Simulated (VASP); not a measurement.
# BN in VASP: further runs

BN is run at these levels: PBE; tasks: G0W0 quasiparticle levels.

All numbers are computed with VASP 6.6.1; they aren't measurements. Logs are shortened: lines on timing, memory, paths and dates and some standing lists are left out, and cuts for length are marked.

### 1 The cell of the first run

The cell holds a slab with vacuum, 2 atoms: a = 2.504 Å, b = 2.504 Å, c = 10.000 Å, α = 90.00°, β = 90.00°, γ = 120.00°.

### 2 G0W0 quasiparticle levels, PBE

Contents of POSCAR:

```
BN
1.0
    2.5040000000      0.0000000000      0.0000000000
   -1.2520000000      2.1685276111      0.0000000000
    0.0000000000      0.0000000000     10.0000000000
B N
1 1
Direct
    0.3333333333      0.6666666667      0.5000000000
    0.6666666667      0.3333333333      0.5000000000
```

Contents of INCAR.step1:

```
SYSTEM = BN
PREC     = Accurate       ! precision mode
ENCUT    = 500            ! plane-wave cutoff, eV
EDIFF    = 1E-8           ! SCF threshold, eV
ISMEAR   = 0              ! smearing method
SIGMA    = 0.01           ! smearing width, eV
LREAL    = .False.        ! projectors in reciprocal space
LASPH    = .True.         ! aspherical terms in the spheres
NELM     = 60             ! most SCF steps
ALGO     = Normal         ! electronic algorithm
LWAVE    = .True.         ! write WAVECAR
LCHARG   = .False.        ! write CHGCAR
GGA      = PE             ! functional
```

Contents of INCAR.step2:

```
SYSTEM = BN
PREC     = Accurate       ! precision mode
ENCUT    = 500            ! plane-wave cutoff, eV
EDIFF    = 1E-8           ! SCF threshold, eV
ISMEAR   = 0              ! smearing method
SIGMA    = 0.01           ! smearing width, eV
LREAL    = .False.        ! projectors in reciprocal space
LASPH    = .True.         ! aspherical terms in the spheres
NELM     = 1              ! most SCF steps
ALGO     = Exact          ! electronic algorithm
LWAVE    = .True.         ! write WAVECAR
LCHARG   = .False.        ! write CHGCAR
GGA      = PE             ! functional
NBANDS   = 183            ! bands
LOPTICS  = .True.         ! frequency-dependent dielectric function
ISTART   = 1
```

Contents of INCAR.step3:

```
SYSTEM = BN
PREC     = Accurate       ! precision mode
ENCUT    = 500            ! plane-wave cutoff, eV
EDIFF    = 1E-8           ! SCF threshold, eV
ISMEAR   = 0              ! smearing method
SIGMA    = 0.01           ! smearing width, eV
LREAL    = .False.        ! projectors in reciprocal space
LASPH    = .True.         ! aspherical terms in the spheres
ALGO     = EVGW0          ! electronic algorithm
LWAVE    = .False.        ! write WAVECAR
LCHARG   = .False.        ! write CHGCAR
GGA      = PE             ! functional
NELMGW   = 1            
NBANDS   = 183            ! bands
ENCUTGW  = 86.7           ! cutoff of the response function
NOMEGA   = 48             ! frequency points
PRECFOCK = Fast         
ISTART   = 1            
NBANDSGW = 12
```

Contents of KPOINTS:

```
Automatic mesh
0
Gamma
  6 6 1
  0 0 0
```

Potentials or basis: VASP PAW PBE potentials, release 64 (B_GW, N_GW).

Started as:

```sh
> cat potpaw_PBE.64/B_GW/POTCAR potpaw_PBE.64/N_GW/POTCAR > POTCAR
> cp INCAR.step1 INCAR
> mpirun -np 1 vasp_std > vasp.out
> cp INCAR.step2 INCAR
> mpirun -np 1 vasp_std > vasp.out
> cp INCAR.step3 INCAR
> mpirun -np 1 vasp_std > vasp.out
```

OUTCAR:

```text
SYSTEM = BN
   PREC = Accurate
   ENCUT = 500
   EDIFF = 1E-8
   ISMEAR = 0
   LREAL = .False.
   LASPH = .True.
   GGA = PE
   NELMGW = 1
   ENCUTGW = 86.7
   PRECFOCK = Fast
   ISTART = 1

 ion  position               nearest neighbor table
   1  0.333  0.667  0.500-   2 1.45   2 1.45   2 1.45
   2  0.667  0.333  0.500-   1 1.45   1 1.45   1 1.45

  LATTYP: Found a hexagonal cell.
 ALAT       =     2.5040000000
 C/A-ratio  =     3.9936102236

  Lattice vectors:

 A1 = (   2.5040000000,   0.0000000000,   0.0000000000)
 A2 = (  -1.2520000000,   2.1685276111,   0.0000000000)
 A3 = (   0.0000000000,   0.0000000000,  10.0000000000)

Analysis of symmetry for initial positions (statically):
=====================================================================
 Subroutine PRICEL returns:
 Original cell was already a primitive cell.

 Routine SETGRP: Setting up the symmetry group for a
 hexagonal supercell.

 Subroutine GETGRP returns: Found 12 space group operations
 (whereof 12 operations were pure point group operations)
 out of a pool of 24 trial point group operations.

The static configuration has the point symmetry D_3h.

Analysis of symmetry for dynamics (positions and initial velocities):
=====================================================================
 Subroutine PRICEL returns:
 Original cell was already a primitive cell.

 Routine SETGRP: Setting up the symmetry group for a
 hexagonal supercell.

 Subroutine GETGRP returns: Found 12 space group operations
 (whereof 12 operations were pure point group operations)
 out of a pool of 24 trial point group operations.

The dynamic configuration has the point symmetry D_3h.

 Subroutine INISYM returns: Found 12 space group operations
 (whereof 12 operations are pure point group operations),
 and found     1 'primitive' translations

----------------------------------------------------------------------------------------

                                     Primitive cell

  volume of cell :      54.2999

  direct lattice vectors                    reciprocal lattice vectors
     2.504000000  0.000000000  0.000000000     0.399361022  0.230571194  0.000000000
    -1.252000000  2.168527611  0.000000000     0.000000000  0.461142388  0.000000000
     0.000000000  0.000000000 10.000000000     0.000000000  0.000000000  0.100000000

  length of vectors
     2.504000000  2.504000000 10.000000000     0.461142388  0.461142388  0.100000000

  position of ions in fractional coordinates (direct lattice)
     0.333333333  0.666666667  0.500000000
     0.666666667  0.333333333  0.500000000

  ion indices of the primitive-cell ions
   primitive index   ion index
                 1           1
                 2           2

----------------------------------------------------------------------------------------

 KPOINTS: Automatic mesh

Automatic generation of k-mesh.
 Grid dimensions read from file:
 generate k-points for:    6    6    1

 Generating k-lattice:

  Cartesian coordinates                     Fractional coordinates (reciprocal lattice)
     0.066560170  0.038428532  0.000000000     0.166666667  0.000000000  0.000000000
     0.000000000  0.076857065  0.000000000     0.000000000  0.166666667  0.000000000
     0.000000000  0.000000000  0.100000000     0.000000000  0.000000000  1.000000000

  Length of vectors
     0.076857065  0.076857065  0.100000000

  Shift w.r.t. Gamma in fractional coordinates (k-lattice)
     0.000000000  0.000000000  0.000000000

 Subroutine IBZKPT returns following result:
 ===========================================

 Found      7 irreducible k-points:

 Following reciprocal coordinates:
            Coordinates               Weight
  0.000000  0.000000  0.000000      1.000000
  0.166667 -0.000000  0.000000      6.000000
  0.333333  0.000000  0.000000      6.000000
  0.500000  0.000000  0.000000      3.000000
  0.166667  0.166667  0.000000      6.000000
  0.333333  0.166667  0.000000     12.000000
  0.333333  0.333333  0.000000      2.000000
   k-points           NKPTS =      7   k-points in BZ     NKDIM =     36   number of bands    NBANDS=    183
   number of dos      NEDOS =    301   number of ions     NIONS =      2
   total plane-waves  NPLWV =  25920
   dimension x,y,z NGX =    18 NGY =   18 NGZ =   80
   dimension x,y,z NGXF=    36 NGYF=   36 NGZF=  160
   ions per type =               1   1
   NGX,Y,Z   is equivalent  to a cutoff of  11.95, 11.95, 13.30 a.u.
   NGXF,Y,Z  is equivalent  to a cutoff of  23.90, 23.90, 26.60 a.u.
 SYSTEM =  BN
   PREC   = accura    normal or accurate (medium, high low for compatibility)
   ISTART =      1    job   : 0-new  1-cont  2-samecut
   ICHARG =      0    charge: 1-file 2-atom 10-const
   ISPIN  =      1    spin polarized calculation?
   LNONCOLLINEAR =      F non collinear calculations
   LSORBIT =      F    spin-orbit coupling
   LASPH  =      T    aspherical Exc in radial PAW
   ENCUT  =  500.0 eV  36.75 Ry    6.06 a.u.   4.57  4.57 18.23*2*pi/ulx,y,z
   NELM   =     60;   NELMIN=  2; NELMDL=  0     # of ELM steps
   EDIFF  = 0.1E-07   stopping-criterion for ELM
   LREAL  =      F    real-space projection
   EDIFFG = 0.1E-06   stopping-criterion for IOM
   NSW    =      0    number of steps for IOM
   IBRION =     -1    ionic relax: 0-MD 1-quasi-New 2-CG
   NFREE  =      0    steps in history (QN), initial steepest desc. (CG)
   ISIF   =      0    stress and relaxation
   ISYM   =      3    0-nonsym 1-usesym 2-fastsym
   POTIM  = 0.5000    time-step for ionic-motion
   TEBEG  =    0.0;   TEEND  =   0.0 temperature during run
   PSTRESS=    0.0 pullay stress
   NELECT =       8.0000    total number of electrons
   NUPDOWN=      -1.0000    fix difference up-down
   EMIN   =  10.00;   EMAX   =-10.00  energy-range for DOS
   EFERMI =   0.00;   METHOD = LEGACY
   ISMEAR =     0;   SIGMA  =   0.01  broadening in eV -4-tet -1-fermi 0-gaus
   EFERMI_NEDOS =   21; number of points for ismear=-14 and -15
   IALGO  =     38    algorithm
   IMIX   =      4    mixing-type and parameters
     AMIX     =   0.40;   BMIX     =  1.00
     AMIX_MAG =   1.60;   BMIX_MAG =  1.00
  volume/ion in A,a.u.               =      27.15       183.22
  Fermi-wavevector in a.u.,A,eV,Ry     =   0.864646  1.633944 10.171891  0.747613
  Thomas-Fermi vector in A             =   1.982773
   LORBIT       =      0    0 simple, 1 ext, 2 COOP (PROOUT), +10 PAW based schemes
   GGA     = PE    functional components
   LHFCALC =     T    Hartree Fock is set to
   PRECFOCK=fast      Normal, Fast or Accurate (Low or Medium for compatibility)
   ENCUT4O =  -1.0   cutoff for four orbital integrals eV
   NKREDX  =     1    reduce k-point grid by
   NKREDY  =     1    reduce k-point grid by
   NKREDZ  =     1    reduce k-point grid by
   AEXX    =    1.0000 exact exchange contribution
   HFSCREEN=    0.0000 screening length (either q_TF or 0.3 A-1)
   HFSCREENC=   0.0000 screening length for correlation (either q_TF or 0.3 A-1)
   ENCUTFOCK=  -1.0 apply spherical cutoff to Coloumb kernel
   IVDW    =     0    specifies the selected vdW correction
   LEPSILON=     F    determine dielectric tensor
   LRPA    =     F    only Hartree local field effects (RPA)
   LRPAFORCE           =     F    calculate RPA forces
   ENCUTGW             =  86.7    cutoff for response function in eV
   ENCUTGWSOFT         =  69.4    soft cutoff for Coulomb kernel in GW response function in eV
   ENCUTLF             =  -1.0    cutoff for local field effects
   NELMGW              =     1    number of iterations in solving QP/BSE equation
   NELMHF              =     1    number of iterations in the inner HF iteration
   NKREDLFX            =     1    NKREDLFY  =   1   NKREDLFZ  =   1
 non-spin polarized calculation
 Gauss-broadening in eV      SIGMA  =   0.01
  energy-cutoff  :      500.00
  volume of cell :       54.30
 maximum number of plane-waves:      1392
  NGX = 12; NGY = 12; NGZ = 48
   NGX =  9   NGY =  9   NGZ = 37
 maximum number of plane-waves:       108
 NGX is ok and might be reduce to    10

 QP shifts <psi_nk| G(iteration)W_0 |psi_nk>: iteration 1
 for sc-GW calculations column KS-energies equals QP-energies in previous step
 and V_xc(KS)=  KS-energies - (<T + V_ion + V_H > + <T+V_H+V_ion>^1  + <V_x>^1)

 k-point   1 :       0.0000    0.0000    0.0000
  band No.  KS-energies  QP-energies   sigma(KS)   V_xc(KS)     V^pw_x(r,r')   Z            occupation Imag(sigma)

      1     -20.7793     -22.8743     -19.0071     -16.1093     -26.7408       0.7229       2.0000       1.1519
      2      -8.3531      -9.9846     -15.2992     -13.0419     -18.5839       0.7228       2.0000       0.1904
      3      -4.4482      -5.7225     -19.7604     -18.1758     -22.6290       0.8042       2.0000       0.0950
      4      -4.4482      -5.7225     -19.7604     -18.1758     -22.6290       0.8042       2.0000       0.0950
      5       1.4588       1.8439      -2.9319      -3.3631      -1.1325       0.8929       0.0000      -0.0439
      6       3.1033       3.6074      -2.8346      -3.3993      -1.1896       0.8928       0.0000      -0.0416
      7       4.1748       4.2406      -2.8341      -2.9072      -1.1987       0.8997       0.0000      -0.0410
      8       8.1799       9.2443      -6.6459      -7.9459      -3.6180       0.8188       0.0000      -0.1499
      9       8.4962      10.8003     -11.4330     -14.2770      -7.2379       0.8102       0.0000      -0.0742
     10       8.4962      10.8003     -11.4330     -14.2770      -7.2379       0.8102       0.0000      -0.0742
     11       9.1898      10.2497      -7.3869      -8.6681      -4.0607       0.8273       0.0000      -0.0954
     12      11.2898      12.6590      -7.6635      -9.3321      -3.0223       0.8205       0.0000      -0.5508

 k-point   2 :       0.1667   -0.0000    0.0000
  band No.  KS-energies  QP-energies   sigma(KS)   V_xc(KS)     V^pw_x(r,r')   Z            occupation Imag(sigma)
[... 81 lines left out ...]
      1     -17.1116     -19.4358     -20.2662     -17.6384     -27.1722       0.8845       2.0000       1.0322
      2     -11.0214     -12.6152     -17.7854     -15.5959     -22.0065       0.7279       2.0000       0.2127
      3     -10.2783     -12.0811     -18.3275     -15.8936     -22.5305       0.7407       2.0000       0.1763
      4      -3.1056      -4.2600     -17.8665     -16.4138     -19.8567       0.7946       2.0000       0.0679
      5       1.5958       3.0044      -9.1352     -10.8679      -5.4730       0.8129       0.0000      -0.0648
      6       9.2793      10.1569      -5.8252      -6.8454      -2.4816       0.8603       0.0000      -0.1851
      7      10.2508      11.5464      -8.3292      -9.9869      -4.2820       0.7816       0.0000      -0.2154
      8      11.4848      12.3047      -5.2666      -6.2415      -2.3206       0.8410       0.0000      -0.1402
      9      11.9512      12.4519      -2.9487      -3.5209      -0.8210       0.8752       0.0000      -0.1284
     10      13.2485      13.8120      -2.7938      -3.4314      -0.7018       0.8838       0.0000      -0.1711
     11      13.4998      13.6913      -3.0047      -3.2211      -1.1937       0.8849       0.0000      -0.1094
     12      13.9073      14.2346      -2.1742      -2.5423      -0.2739       0.8894       0.0000      -0.1687
```

It took 2.6 min on 1 thread of Intel Xeon 8259CL, shared host; peak memory 0.51 GiB.

What came out:

```yaml
Quasiparticle_gap: 6.10 eV
Least_direct_quasiparticle_gap: 7.26 eV
Band_gap_of_the_starting_levels_on_the_mesh: 4.56 eV
Least_direct_gap_of_the_starting_levels_on_the_mesh: 4.70 eV
```

Caveat: the k points lie up to 0.48 Å⁻¹ apart; bands, screening cutoff and mesh are small and nothing is extrapolated, so the quasiparticle values aren't converged.

[end of part 1 of 2]
